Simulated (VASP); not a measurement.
# CdS in VASP: a series of runs, part 2 of 2

VASP 6.6.1. Earlier steps stand in the parts before.

**3. Single point, LDA**

INCAR

```
SYSTEM = CdS
PREC = Accurate
ENCUT = 500
EDIFF = 1E-6
ISMEAR = 0
SIGMA = 0.02
LREAL = .False.
LASPH = .True.
NELM = 120
ALGO = Normal
ISIF = 2
LWAVE = .False.
LCHARG = .True.
GGA = CA
LELF = .True.
LVHAR = .True.
NBANDS = 46
GGA_COMPAT = .False.
```

KPOINTS

```
Automatic mesh
0
Gamma
  8 4 4
  0 0 0
```

POSCAR

```
CdS
1.0
    4.0738980046      0.0000000000      0.0000000000
    0.0000000000      6.6385795572      0.0000000000
    0.0000000000      0.0000000000      7.0553885780
Cd S
4 4
Direct
    0.5000000000     -0.0004702929      0.0000131749
    1.0000000000      0.4995297071      0.1666534917
    1.0000000000     -0.0004702929      0.5000131749
    0.5000000000      0.4995297071      0.6666534917
    0.5000000000      0.6234702929     -0.0000133413
    1.0000000000      0.1234702929      0.1666800080
    1.0000000000      0.6234702929      0.4999866587
    0.5000000000      0.1234702929      0.6666800080
```

Potentials or basis: VASP PAW LDA potentials, release 64 (Cd, S).

Started as:

```console
> cat potpaw_LDA.64/Cd/POTCAR potpaw_LDA.64/S/POTCAR > POTCAR
> mpirun -np 1 vasp_std > vasp.out
```

OUTCAR:

```text
SYSTEM = CdS
   PREC = Accurate
   ENCUT = 500
   EDIFF = 1E-6
   ISMEAR = 0
   LREAL = .False.
   LASPH = .True.
   NELM = 120
   ISIF = 2
   GGA = CA

 ion  position               nearest neighbor table
   1  0.500  1.000  0.000-   8 2.49   6 2.49   6 2.49   5 2.50
   2  0.000  0.500  0.167-   7 2.49   5 2.49   5 2.49   6 2.50
   3  0.000  1.000  0.500-   6 2.49   8 2.49   8 2.49   7 2.50
   4  0.500  0.500  0.667-   5 2.49   7 2.49   7 2.49   8 2.50
   5  0.500  0.623  1.000-   4 2.49   2 2.49   2 2.49   1 2.50
   6  0.000  0.123  0.167-   3 2.49   1 2.49   1 2.49   2 2.50
   7  0.000  0.623  0.500-   2 2.49   4 2.49   4 2.49   3 2.50
   8  0.500  0.123  0.667-   1 2.49   3 2.49   3 2.49   4 2.50

  LATTYP: Found a simple orthorhombic cell.
 ALAT       =     4.0738980046
 B/A-ratio  =     1.6295399516
 C/A-ratio  =     1.7318520420

  Lattice vectors:

 A1 = (   4.0738980046,   0.0000000000,   0.0000000000)
 A2 = (   0.0000000000,   6.6385795572,   0.0000000000)
 A3 = (   0.0000000000,   0.0000000000,   7.0553885780)

Analysis of symmetry for initial positions (statically):
=====================================================================
 Subroutine PRICEL returns following result:

  LATTYP: Found a base centered orthorhombic cell.
 ALAT       =     4.0738980046
 B/A-ratio  =     1.7318520420
 C/A-ratio  =     1.6295399516

  Lattice vectors:

 A1 = (   2.0369490023,   0.0000000000,   3.5276942890)
 A2 = (   2.0369490023,   0.0000000000,  -3.5276942890)
 A3 = (   0.0000000000,   6.6385795572,   0.0000000000)

   2 primitive cells build up your supercell.

 Routine SETGRP: Setting up the symmetry group for a
 simple orthorhombic supercell.

 Subroutine GETGRP returns: Found  4 space group operations
 (whereof  2 operations were pure point group operations)
 out of a pool of  8 trial point group operations.

The static configuration has the point symmetry C_1h.
 The point group associated with its full space group is C_2v.

Analysis of symmetry for dynamics (positions and initial velocities):
[... 153 lines left out ...]
   GGA     = CA    functional components
   LHFCALC =     F    Hartree Fock is set to
   AEXX    =    0.0000 exact exchange contribution
   IVDW    =     0    specifies the selected vdW correction
   LEPSILON=     F    determine dielectric tensor
   LRPA    =     F    only Hartree local field effects (RPA)
 non-spin polarized calculation
 Gauss-broadening in eV      SIGMA  =   0.02
  energy-cutoff  :      500.00
  volume of cell :      190.81
 maximum number of plane-waves:      4868
 NGX is ok and might be reduce to    30

 number of electron      71.9999992 magnetization

 Free energy of the ion-electron system (eV)
  ---------------------------------------------------
  ext. energy  EPLUGINS =         0.00000000
  ---------------------------------------------------
  free energy    TOTEN  =       -29.63461218 eV

  energy without entropy =      -29.63461218  energy(sigma->0) =      -29.63461218

 E-fermi :   1.6237     XC(G=0):  -9.7600

 val. band max:        1.4806304507   @ k =   0.0000   0.0000   0.0000
 cond. band min:       2.5362032711   @ k =   0.0000   0.0000   0.0000
 fundamental gap:      1.0555728204
 Fermi energy:         1.6236910565

 k-point     1 :       0.0000    0.0000    0.0000
  band No.  band energies     occupation
      1     -11.1343      2.00000
      2     -10.6564      2.00000
      3     -10.6460      2.00000
      4     -10.5043      2.00000
      5      -6.4385      2.00000
      6      -6.4277      2.00000
[... 1165 lines left out ...]
     45       7.9698      0.00000
     46       8.4889      0.00000

 [... further k-points ...]

------------------------ aborting loop because EDIFF is reached ----------------------------------------

  FORCE on cell =-STRESS in cart. coord.  units (eV):
  Direction    XX          YY          ZZ          XY          YZ          ZX
  --------------------------------------------------------------------------------------
  -------------------------------------------------------------------------------------
  Total        0.6405440      0.6495576      0.6561651      0.0000000      0.0000000      0.0000000
  in kB        5.3784024      5.4540864      5.5095672      0.0000000      0.0000000      0.0000000
  external PRESSURE =       5.4473520 kB  Pullay stress =       0.0000000 kB

 VOLUME and BASIS-vectors are now :
 -----------------------------------------------------------------------------
  energy-cutoff  :      500.00
  volume of cell :      190.81
      direct lattice vectors                 reciprocal lattice vectors
     4.073898005  0.000000000  0.000000000     0.245465154  0.000000000  0.000000000
     0.000000000  6.638579557  0.000000000     0.000000000  0.150634634  0.000000000
     0.000000000  0.000000000  7.055388578     0.000000000  0.000000000  0.141735638

 POSITION                                       TOTAL-FORCE (eV/Angst)
 -----------------------------------------------------------------------------------
      2.03695      6.63546      0.00009        -0.000000     -0.000850      0.000655
      0.00000      3.31617      1.17581         0.000000     -0.000850     -0.000655
      0.00000      6.63546      3.52779         0.000000     -0.000850      0.000655
      2.03695      3.31617      4.70350        -0.000000     -0.000850     -0.000655
      2.03695      4.13896      7.05529         0.000000      0.000850      0.000893
      0.00000      0.81967      1.17599         0.000000      0.000850     -0.000893
      0.00000      4.13896      3.52760         0.000000      0.000850      0.000893
      2.03695      0.81967      4.70369        -0.000000      0.000850     -0.000893
 -----------------------------------------------------------------------------------
    total drift:                                0.000000      0.000054     -0.000009

  FREE ENERGIE OF THE ION-ELECTRON SYSTEM (eV)
  ---------------------------------------------------
  free  energy   TOTEN  =       -29.6346121831 eV

  energy  without entropy=      -29.6346121831  energy(sigma->0) =      -29.63461218
```

OSZICAR:

```text
N       E                     dE             d eps       ncg     rms          rms(c)
DAV:   1     0.521598024220E+03    0.52160E+03   -0.34590E+04  4140   0.141E+03
DAV:   2     0.229793111470E+01   -0.51930E+03   -0.50393E+03  4504   0.363E+02
DAV:   3    -0.312302389304E+02   -0.33528E+02   -0.33339E+02  4928   0.911E+01
DAV:   4    -0.316819646423E+02   -0.45173E+00   -0.45112E+00  4796   0.102E+01
[... 10 lines left out ...]
DAV:  15    -0.296346272327E+02    0.17381E-04   -0.11179E-05  3914   0.110E-02    0.106E-01
DAV:  16    -0.296346174937E+02    0.97390E-05   -0.83354E-06  3876   0.947E-03    0.532E-02
DAV:  17    -0.296346136050E+02    0.38887E-05   -0.40734E-06  3672   0.634E-03    0.259E-02
DAV:  18    -0.296346122236E+02    0.13814E-05   -0.31867E-06  3644   0.570E-03    0.379E-03
DAV:  19    -0.296346121831E+02    0.40484E-07   -0.40468E-07  2358   0.281E-03
   1 F= -.29634612E+02 E0= -.29634612E+02  d E =-.912651E-26
```

stdout:

```text
POSCAR found type information on POSCAR CdS
 POSCAR found :  2 types and       8 ions
 scaLAPACK will be used
 LDA part: xc-table for (Slater(with rela. corr.)+CA(PZ))
 , standard interpolation
 POSCAR, INCAR and KPOINTS ok, starting setup
 FFT: planning ... GRIDC
 FFT: planning ... GRID_SOFT
 FFT: planning ... GRID
 WAVECAR not read
 entering main loop
```

Run time: 11 min. Hardware: 1 thread of Oxide Virtual Turin-like, shared host; peak memory 0.36 GiB.

Results:

| Quantity | Value |
| --- | --- |
| Free energy | -29.6346 eV |
| Pressure | 0.5 GPa |
| Band gap on the k mesh | 1.06 eV |
